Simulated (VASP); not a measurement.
A run of VASP 6.6.1:

Contents of INCAR:

```
SYSTEM = Ta3F2
PREC = Accurate
ENCUT = 600
EDIFF = 1E-6
ISMEAR = 0
SIGMA = 0.1
LREAL = .False.
LASPH = .True.
NELM = 120
ALGO = Normal
ISIF = 2
LWAVE = .False.
LCHARG = .False.
GGA = PE
NBANDS = 32
GGA_COMPAT = .False.
```

KPOINTS

```
Automatic mesh
0
Gamma
  6 6 2
  0 0 0
```

Contents of POSCAR:

```
Ta3F2
1.0
    2.9345745842      0.0000000000      0.0000000000
   -1.4672872921      2.5414161392      0.0000000000
    0.0000000000      0.0000000000     10.6556661500
Ta F
3 2
Direct
    0.6666666667      0.3333333333      0.7645244979
    0.3333333333      0.6666666667      0.2354755021
    0.0000000000      0.0000000000      0.0000000000
    0.3333333333      0.6666666667      0.6294254491
    0.6666666667      0.3333333333      0.3705745509
```

Potentials or basis: VASP PAW PBE potentials, release 64 (Ta_pv, F).

The run is started by

```console
$ cat potpaw_PBE.64/Ta_pv/POTCAR potpaw_PBE.64/F/POTCAR > POTCAR
$ mpirun -np 1 vasp_std > vasp.out
```

Hardware: 1 thread of Intel Xeon 8481C, on a shared host.

Q: Estimate the wall time of this run.

A: Wall time 55 s on 1 thread of Intel Xeon 8481C (shared host), peak memory 0.23 GiB. Counts: scf iterations 14, k points 14.
